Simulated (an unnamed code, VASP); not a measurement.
## In4SbAs3: VASP beside the unnamed code

File INCAR:

```
ALGO = Normal ; EDIFF = 1E-6
EDIFFG = -0.04 ; ENCUT = 600
GGA = PE ; IBRION = 2
ISIF = 3 ; ISMEAR = 0
LASPH = True ; LCHARG = False
LREAL = False ; LWAVE = False
NELM = 60 ; NSW = 90
PREC = Accurate ; SIGMA = 0.1
```

KPOINTS

```
k-points
0
Gamma
  4 4 2
```

File POSCAR:

```
In4SbAs3
1.0
    4.1607814100      0.0000000000      0.0000000000
    0.0000000000      4.1607814100      0.0000000000
    0.0000000000      0.0000000000     11.7684669900
In Sb As
4 1 3
Direct
    0.5000000000      0.0000000000      0.8750000000
    0.0000000000      0.5000000000      0.1250000000
    0.5000000000      0.0000000000      0.3750000000
    0.0000000000      0.5000000000      0.6250000000
    0.5000000000      0.5000000000      0.5000000000
    0.0000000000      0.0000000000      0.2500000000
    0.0000000000      0.0000000000      0.7500000000
    0.5000000000      0.5000000000      0.0000000000
```

Input for the unnamed code:

```yaml
crystal:
  lattice:
    - [4.16078141, 0.0, 0.0]
    - [0.0, 4.16078141, 0.0]
    - [0.0, 0.0, 11.76846699]
  atoms:
    - { symbol: In, position: [0.5, 0.0, 0.875] }
    - { symbol: In, position: [0.0, 0.5, 0.125] }
    - { symbol: In, position: [0.5, 0.0, 0.375] }
    - { symbol: In, position: [0.0, 0.5, 0.625] }
    - { symbol: Sb, position: [0.5, 0.5, 0.5] }
    - { symbol: As, position: [0.0, 0.0, 0.25] }
    - { symbol: As, position: [0.0, 0.0, 0.75] }
    - { symbol: As, position: [0.5, 0.5, 0.0] }
basis:
  ecutwfc: 420
kpoints:
  mp_grid: { grid: [4, 4, 2] }
hamiltonian:
  xc: pbe
scf:
  occupations: { method: gaussian, width: 0.1 }
  lower_state_search: "off"
output:
  forces: true
  stress: true
  eigenvalues: true
relax:
  adjacent_minimum: "off"
  f_tol: 0.04
  max_steps: 70
  cell: { stress_tol: 0.4 }
```

Alike in both runs: task relaxation of cell and atoms; functional PBE; k mesh 4 × 4 × 2; occupations gaussian, width 0.1 eV; no spin polarisation.

```csv
,VASP,unnamed code
version,VASP 6.6.1,unnamed code
potentials or method,"VASP PAW PBE potentials, release 64 (In_d, Sb, As), cutoff 600 eV","scalar-relativistic, plane waves, PAW"
valence electrons in the cell,72,112
```

```csv
,VASP,unnamed code,unnamed code less VASP
"gap on the k mesh at the Fermi level, each at its own relaxed structure (eV)",none,none,-
relaxed volume (Å³/atom),31.42,31.27,-0.156
relaxed length of the cell vector where the two differ most in proportion (Å),4.495,4.480,-0.0158
```

A gap of «none» marks a metal or a gap that the smearing closes. VASP's potentials hold 72 valence electrons a cell and the unnamed code's 112, so a difference there can come from the potentials and not from the codes.

The k mesh is coarse, so the values compare programs but aren't converged. Neither program's run includes spin-orbit coupling. Noted on VASP's run: the volume moved by over 15 %.

How long it took:

|  | VASP | unnamed code |
| --- | --- | --- |
| wall time | not given | 90 s |
| run on | 1 core | 1 thread |
| processor | Intel Xeon 8259CL | Intel Xeon at 2.7 GHz |
| launch command | `mpirun -np 1 vasp_std > vasp.out` | `dft run input.yaml --threads 1 --pin off --max-ram 2560MiB --backend cpu --events-out ev --progress --plain --runs-dir out` |

Each time is that of a single run on a shared host, so it is rough. The unnamed code's time covers its whole relaxation, of 5 steps. The unnamed code was a development build.
